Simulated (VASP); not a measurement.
Write the native input for VASP 6.6.1 that does the following.

| Quantity | Value |
| --- | --- |
| Task | relaxation of cell and atoms |
| Functional | PBEsol |
| Potentials or basis | VASP PAW PBE potentials, release 64 (Rh_pv) |
| Cutoff | 500 eV |
| k mesh | 18 × 18 × 18 |
| Occupations | gaussian, width 0.1 eV |
| Spin | no spin polarisation |
| Dipole correction | no |
| Further INCAR settings | ALGO = Normal; EDIFF = 1e-07; IBRION = 2; EDIFFG = -0.002; NSW = 100; ISIF = 3 |

The structure of Rh lies in POSCAR:

```
Rh
1.0
    0.0000000000      1.9029860900      1.9029860900
    1.9029860900      0.0000000000      1.9029860900
    1.9029860900      1.9029860900      0.0000000000
Rh
1
Direct
    0.0000000000      0.0000000000      0.0000000000
```

These files were run (other wordings do the same):

INCAR

```
SYSTEM = Rh
ALGO     = Normal         ! electronic algorithm
EDIFF    = 1E-7           ! SCF threshold, eV
EDIFFG   = -0.002         ! ionic threshold
ENCUT    = 500            ! plane-wave cutoff, eV
GGA      = PS             ! functional
GGA_COMPAT= .FALSE.      
IBRION   = 2              ! ionic algorithm
ISIF     = 3              ! what is computed and relaxed
ISMEAR   = 0              ! smearing method
LASPH    = .TRUE.         ! aspherical terms in the spheres
LCHARG   = .FALSE.        ! write CHGCAR
LREAL    = .FALSE.        ! projectors in reciprocal space
LWAVE    = .FALSE.        ! write WAVECAR
NELM     = 120            ! most SCF steps
NELMIN   = 4            
NSW      = 100            ! ionic steps
PREC     = Accurate       ! precision mode
SIGMA    = 0.1            ! smearing width, eV
```

KPOINTS

```
k-points
0
G
  18 18 18
  0 0 0
```

Potentials or basis: VASP PAW PBE potentials, release 64 (Rh_pv).

The run is started by

```console
$ cat potpaw_PBE.64/Rh_pv/POTCAR > POTCAR
$ mpirun -np 1 vasp_std > vasp.out
```

It gave:

- Relaxed volume: 13.50 Å³/atom
- Relaxed cell: a = 2.673 Å, b = 2.673 Å, c = 2.673 Å, α = 60.00°, β = 60.00°, γ = 60.00°
- Space group after relaxing (to 0.1 Å): Fm-3m (No. 225)
- Energy gained by relaxing: 5.2 meV/atom
- Ionic steps: 4
- Pressure after relaxing: 0.0 GPa
- Band gap on the k mesh: zero (an odd number of electrons rules out a gap without spin polarisation)

Caveat: the PAW data sets were made with another functional, which shifts forces and pressure a little.

Wall time 50 s on 1 thread of Intel Xeon 8481C (shared host), peak memory 0.15 GiB.
